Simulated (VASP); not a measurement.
# Ta (P6_3/mmc) in VASP: further runs

Ta is run at these levels: PBEsol; tasks: single point.

All numbers are computed with VASP 6.6.1; they aren't measurements. Logs are shortened: lines on timing, memory, paths and dates and some standing lists are left out, and cuts for length are marked.

## 1. The cell of the first run

The structure is hexagonal, space group P6_3/mmc (No. 194). Conventional cell: a = 3.088 Å, b = 3.088 Å, c = 4.388 Å, α = 90.00°, β = 90.00°, γ = 120.00°. Ta (site symmetry -6m2) has 12 Ta at 2.83 to 3.09 Å within 3.7 Å.

This isn't the form of Ta at room conditions, which is bcc.

## 2. Single point, PBEsol

Input file INCAR:

```
PREC = Accurate ; ENCUT = 520
EDIFF = 1E-6 ; ISMEAR = 0
SIGMA = 0.15 ; LREAL = F
LASPH = T ; NELM = 80
ALGO = Fast ; ISIF = 2
LWAVE = F ; LCHARG = F
GGA = PS ; NBANDS = 18
```

Input file KPOINTS:

```
regular mesh
0
Gamma
  24 24 14
```

Input file POSCAR:

```
Ta
1.0
    3.0883125923      0.0000000000      0.0000000000
   -1.5441562961      2.6745571597      0.0000000000
    0.0000000000      0.0000000000      4.3876483706
Ta
2
Direct
    0.6666666667      0.3333333333      0.7500000000
    0.3333333333      0.6666666667      0.2500000000
```

Potentials or basis: VASP PAW PBE potentials, release 64 (Ta_pv).

Run with:

```
$ cat potpaw_PBE.64/Ta_pv/POTCAR > POTCAR
$ mpirun -np 1 vasp_std > vasp.out
```

OUTCAR:

```text
PREC = Accurate
   ENCUT = 520
   EDIFF = 1E-6
   ISMEAR = 0
   LREAL = F
   LASPH = T
   NELM = 80
   ISIF = 2
   GGA = PS

 ion  position               nearest neighbor table
   1  0.667  0.333  0.750-   2 2.83   2 2.83   2 2.83   2 2.83   2 2.83   2 2.83
   2  0.333  0.667  0.250-   1 2.83   1 2.83   1 2.83   1 2.83   1 2.83   1 2.83

  LATTYP: Found a hexagonal cell.
 ALAT       =     3.0883125923
 C/A-ratio  =     1.4207267689

  Lattice vectors:

 A1 = (   3.0883125923,   0.0000000000,   0.0000000000)
 A2 = (  -1.5441562961,   2.6745571597,   0.0000000000)
 A3 = (   0.0000000000,   0.0000000000,   4.3876483706)

Analysis of symmetry for initial positions (statically):
=====================================================================
 Subroutine PRICEL returns:
 Original cell was already a primitive cell.

 Routine SETGRP: Setting up the symmetry group for a
 hexagonal supercell.

 Subroutine GETGRP returns: Found 24 space group operations
 (whereof 12 operations were pure point group operations)
 out of a pool of 24 trial point group operations.

The static configuration has the point symmetry D_3d.
 The point group associated with its full space group is D_6h.

Analysis of symmetry for dynamics (positions and initial velocities):
=====================================================================
 Subroutine PRICEL returns:
 Original cell was already a primitive cell.

 Routine SETGRP: Setting up the symmetry group for a
 hexagonal supercell.

 Subroutine GETGRP returns: Found 24 space group operations
 (whereof 12 operations were pure point group operations)
 out of a pool of 24 trial point group operations.

The dynamic configuration has the point symmetry D_3d.
 The point group associated with its full space group is D_6h.

 Subroutine INISYM returns: Found 24 space group operations
 (whereof 12 operations are pure point group operations),
 and found     1 'primitive' translations

----------------------------------------------------------------------------------------

                                     Primitive cell

  volume of cell :      36.2414

  direct lattice vectors                    reciprocal lattice vectors
     3.088312592  0.000000000  0.000000000     0.323801419  0.186946836  0.000000000
    -1.544156296  2.674557160  0.000000000     0.000000000  0.373893673  0.000000000
     0.000000000  0.000000000  4.387648371     0.000000000  0.000000000  0.227912521

  length of vectors
     3.088312592  3.088312592  4.387648371     0.373893673  0.373893673  0.227912521

  position of ions in fractional coordinates (direct lattice)
     0.666666667  0.333333333  0.750000000
     0.333333333  0.666666667  0.250000000

  ion indices of the primitive-cell ions
   primitive index   ion index
                 1           1
                 2           2

----------------------------------------------------------------------------------------

 KPOINTS: regular mesh

Automatic generation of k-mesh.
 Grid dimensions read from file:
 generate k-points for:   24   24   14

 Generating k-lattice:

  Cartesian coordinates                     Fractional coordinates (reciprocal lattice)
     0.013491726  0.007789452  0.000000000     0.041666667  0.000000000  0.000000000
     0.000000000  0.015578903  0.000000000     0.000000000  0.041666667  0.000000000
     0.000000000  0.000000000  0.016279466     0.000000000  0.000000000  0.071428571

  Length of vectors
     0.015578903  0.015578903  0.016279466

  Shift w.r.t. Gamma in fractional coordinates (k-lattice)
     0.000000000  0.000000000  0.000000000

 Subroutine IBZKPT returns following result:
 ===========================================

 Found    488 irreducible k-points:

 Following reciprocal coordinates:
            Coordinates               Weight
  0.000000  0.000000  0.000000      1.000000
  0.041667 -0.000000  0.000000      6.000000
  0.083333 -0.000000  0.000000      6.000000
  0.125000 -0.000000  0.000000      6.000000
  0.166667 -0.000000  0.000000      6.000000
  0.208333 -0.000000  0.000000      6.000000
[... 16 lines left out ...]
  0.416667  0.041667  0.000000     12.000000
  0.458333  0.041667  0.000000     12.000000
 [... further k-points ...]
   k-points           NKPTS =    488   k-points in BZ     NKDIM =    488   number of bands    NBANDS=     18
   number of dos      NEDOS =    301   number of ions     NIONS =      2
   total plane-waves  NPLWV =  20736
   dimension x,y,z NGX =    24 NGY =   24 NGZ =   36
   dimension x,y,z NGXF=    48 NGYF=   48 NGZF=   72
   ions per type =               2
   NGX,Y,Z   is equivalent  to a cutoff of  12.92, 12.92, 13.64 a.u.
   NGXF,Y,Z  is equivalent  to a cutoff of  25.84, 25.84, 27.28 a.u.
 SYSTEM =  unknown system
   PREC   = accura    normal or accurate (medium, high low for compatibility)
   ISTART =      0    job   : 0-new  1-cont  2-samecut
   ICHARG =      2    charge: 1-file 2-atom 10-const
   ISPIN  =      1    spin polarized calculation?
   LNONCOLLINEAR =      F non collinear calculations
   LSORBIT =      F    spin-orbit coupling
   LASPH  =      T    aspherical Exc in radial PAW
   ENCUT  =  520.0 eV  38.22 Ry    6.18 a.u.   5.74  5.74  8.16*2*pi/ulx,y,z
   NELM   =     80;   NELMIN=  2; NELMDL= -5     # of ELM steps
   EDIFF  = 0.1E-05   stopping-criterion for ELM
   LREAL  =      F    real-space projection
   EDIFFG = 0.1E-04   stopping-criterion for IOM
   NSW    =      0    number of steps for IOM
   IBRION =     -1    ionic relax: 0-MD 1-quasi-New 2-CG
   NFREE  =      0    steps in history (QN), initial steepest desc. (CG)
   ISIF   =      2    stress and relaxation
   ISYM   =      2    0-nonsym 1-usesym 2-fastsym
   POTIM  = 0.5000    time-step for ionic-motion
   TEBEG  =    0.0;   TEEND  =   0.0 temperature during run
   PSTRESS=    0.0 pullay stress
   NELECT =      22.0000    total number of electrons
   NUPDOWN=      -1.0000    fix difference up-down
   EMIN   =  10.00;   EMAX   =-10.00  energy-range for DOS
   EFERMI =   0.00;   METHOD = LEGACY
   ISMEAR =     0;   SIGMA  =   0.15  broadening in eV -4-tet -1-fermi 0-gaus
   EFERMI_NEDOS =   21; number of points for ismear=-14 and -15
   IALGO  =     68    algorithm
   IMIX   =      4    mixing-type and parameters
     AMIX     =   0.40;   BMIX     =  1.00
     AMIX_MAG =   1.60;   BMIX_MAG =  1.00
  volume/ion in A,a.u.               =      18.12       122.28
  Fermi-wavevector in a.u.,A,eV,Ry     =   1.386162  2.619467 26.142858  1.921446
  Thomas-Fermi vector in A             =   2.510504
   LORBIT       =      0    0 simple, 1 ext, 2 COOP (PROOUT), +10 PAW based schemes
   GGA     = PS    functional components
   LHFCALC =     F    Hartree Fock is set to
   AEXX    =    0.0000 exact exchange contribution
   IVDW    =     0    specifies the selected vdW correction
   LEPSILON=     F    determine dielectric tensor
   LRPA    =     F    only Hartree local field effects (RPA)
 non-spin polarized calculation
 RMM-DIIS sequential band-by-band and
 Gauss-broadening in eV      SIGMA  =   0.15
  energy-cutoff  :      520.00
  volume of cell :       36.24
 maximum number of plane-waves:       992
 NGX is ok and might be reduce to    24

 number of electron      22.0000004 magnetization

 Free energy of the ion-electron system (eV)
  ---------------------------------------------------
  ext. energy  EPLUGINS =         0.00000000
  ---------------------------------------------------
  free energy    TOTEN  =       -24.18069432 eV

  energy without entropy =      -24.14553608  energy(sigma->0) =      -24.16311520

 E-fermi :   5.7747     XC(G=0): -12.6714

 val. band max:        5.7744628321   @ k =   0.2500  -0.0000   0.2143
 cond. band min:       5.7746679270   @ k =   0.2083  -0.0000   0.2143
 fundamental gap:      0.0002050950
 Fermi energy:         5.7746527312

 k-point     1 :       0.0000    0.0000    0.0000
  band No.  band energies     occupation
      1     -28.9460      2.00000
      2     -28.0911      2.00000
      3     -28.0911      2.00000
      4     -27.7895      2.00000
      5     -27.7895      2.00000
      6     -27.4581      2.00000
[... 10 lines left out ...]
     17      10.8017      0.00000
     18      10.8017      0.00000

 k-point     2 :       0.0417   -0.0000    0.0000
  band No.  band energies     occupation
      1     -28.9394      2.00000
      2     -28.1008      2.00000
      3     -28.0954      2.00000
      4     -27.8005      2.00000
      5     -27.7898      2.00000
      6     -27.4628      2.00000
[... 10 lines left out ...]
     17      10.8580      0.00000
     18      11.0916      0.00000

 k-point     3 :       0.0833   -0.0000    0.0000
  band No.  band energies     occupation
      1     -28.9199      2.00000
      2     -28.1292      2.00000
      3     -28.1081      2.00000
      4     -27.8327      2.00000
      5     -27.7910      2.00000
      6     -27.4768      2.00000
[... 10 lines left out ...]
     17      11.0143      0.00000
     18      11.7805      0.00000

 k-point     4 :       0.1250   -0.0000    0.0000
  band No.  band energies     occupation
      1     -28.8880      2.00000
      2     -28.1746      2.00000
      3     -28.1276      2.00000
      4     -27.8830      2.00000
      5     -27.7933      2.00000
      6     -27.5000      2.00000
[... 375 lines left out ...]
      4     -28.2827      2.00000
      5     -27.8372      2.00000
      6     -27.8233      2.00000
[... 10 lines left out ...]
     17      12.6429      0.00000
     18      14.6755      0.00000

 k-point    23 :       0.4167    0.0417    0.0000
  band No.  band energies     occupation
      1     -28.6474      2.00000
      2     -28.4237      2.00000
      3     -28.3517      2.00000
      4     -28.3069      2.00000
      5     -27.8730      2.00000
      6     -27.8415      2.00000
[... 10 lines left out ...]
     17      12.7270      0.00000
     18      13.9105      0.00000

 k-point    24 :       0.4583    0.0417    0.0000
  band No.  band energies     occupation
      1     -28.6672      2.00000
      2     -28.3897      2.00000
      3     -28.3648      2.00000
      4     -28.3178      2.00000
      5     -27.9033      2.00000
      6     -27.8438      2.00000
[... 10 lines left out ...]
     17      12.7690      0.00000
     18      13.2069      0.00000

 [... further k-points ...]
[... 5 lines left out ...]
  --------------------------------------------------------------------------------------
  -------------------------------------------------------------------------------------
  Total       -0.2800850     -0.2800850      1.7512738     -0.0000000      0.0000000     -0.0000000
  in kB      -12.3821339    -12.3821339     77.4211601     -0.0000000      0.0000000     -0.0000000
  external PRESSURE =      17.5522974 kB  Pullay stress =       0.0000000 kB

 VOLUME and BASIS-vectors are now :
 -----------------------------------------------------------------------------
  energy-cutoff  :      520.00
  volume of cell :       36.24
      direct lattice vectors                 reciprocal lattice vectors
     3.088312592  0.000000000  0.000000000     0.323801419  0.186946836  0.000000000
    -1.544156296  2.674557160  0.000000000     0.000000000  0.373893673  0.000000000
     0.000000000  0.000000000  4.387648371     0.000000000  0.000000000  0.227912521

 POSITION                                       TOTAL-FORCE (eV/Angst)
 -----------------------------------------------------------------------------------
      1.54416      0.89152      3.29074        -0.000000      0.000000      0.000000
     -0.00000      1.78304      1.09691         0.000000      0.000000      0.000000
 -----------------------------------------------------------------------------------
    total drift:                               -0.000000      0.000000     -0.000000

  FREE ENERGIE OF THE ION-ELECTRON SYSTEM (eV)
  ---------------------------------------------------
  free  energy   TOTEN  =       -24.1806943181 eV

  energy  without entropy=      -24.1455360785  energy(sigma->0) =      -24.16311520
```

Run time: 93 s. Hardware: 1 thread of Intel Xeon 6975P-C (Granite Rapids), shared host; peak memory 0.36 GiB.

What came out:

```
Free energy            : -24.1807 eV
Pressure               : 1.8 GPa
Band gap on the k mesh : zero (bands 11 and 12 overlap by 2.08 eV)
```

Stress tensor (GPa, compression positive):
```
-1.24  0.00  0.00
 0.00 -1.24  0.00
 0.00  0.00  7.74
```

Caveat: the stress differs along the axes, from -1 to 8 GPa; the PAW data sets were made with another functional, which shifts forces and pressure a little; spin-orbit coupling is left out, which moves the levels of the heavy elements.

## 3. Single point, PBEsol

Input file INCAR:

```
SYSTEM = Ta
PREC = Accurate
ENCUT = 520
EDIFF = 1E-6
ISMEAR = 0
SIGMA = 0.15
LREAL = .FALSE.
LASPH = .TRUE.
NELM = 80
ALGO = Fast
ISIF = 2
LWAVE = .FALSE.
LCHARG = .FALSE.
GGA = PS
NBANDS = 18
```

Input file KPOINTS:

```
regular mesh
0
G
  24 24 14
  0 0 0
```

Input file POSCAR:

```
Ta
1.0
    2.6268592118      0.0000000000      0.0000000000
   -1.3134296059      2.2749268096      0.0000000000
    0.0000000000      0.0000000000      6.0645799507
Ta
2
Direct
    0.6666666667      0.3333333333      0.7500000000
    0.3333333333      0.6666666667      0.2500000000
```

Potentials or basis: VASP PAW PBE potentials, release 64 (Ta_pv).

Run with:

```
$ cat potpaw_PBE.64/Ta_pv/POTCAR > POTCAR
$ mpirun -np 1 vasp_std > vasp.out
```

Wall time 1.9 min (1 thread of Intel Xeon 6975P-C (Granite Rapids), shared host); peak memory 0.35 GiB.

It converged, with:

```yaml
Free_energy: -23.2046 eV
Pressure: 17.2 GPa
Band_gap_on_the_k_mesh: zero (bands 11 and 12 overlap by 3.42 eV)
```

Stress tensor (GPa, compression positive):
```
 40.82   0.00   0.00
  0.00  40.82   0.00
  0.00   0.00 -30.00
```

Levels at points of the mesh, in eV from the Fermi level:
| k point | band 9 | band 10 | band 11 | band 12 | band 13 | band 14 |
| --- | --- | --- | --- | --- | --- | --- |
| (0.00, 0.00, 0.00) | -2.92 | -1.66 | 0.81 | 0.81 | 0.97 | 0.97 |
| (0.50, 0.00, 0.00) | -3.84 | -2.02 | 0.01 | 0.85 | 2.88 | 4.92 |
| (0.00, 0.00, 0.50) | -2.72 | -2.72 | 0.88 | 0.88 | 0.88 | 0.88 |
| (0.50, 0.00, 0.50) | -3.27 | -3.27 | 2.09 | 2.09 | 3.77 | 3.77 |

Caveat: the stress differs along the axes, from -30 to 41 GPa; the PAW data sets were made with another functional, which shifts forces and pressure a little; spin-orbit coupling is left out, which moves the levels of the heavy elements.
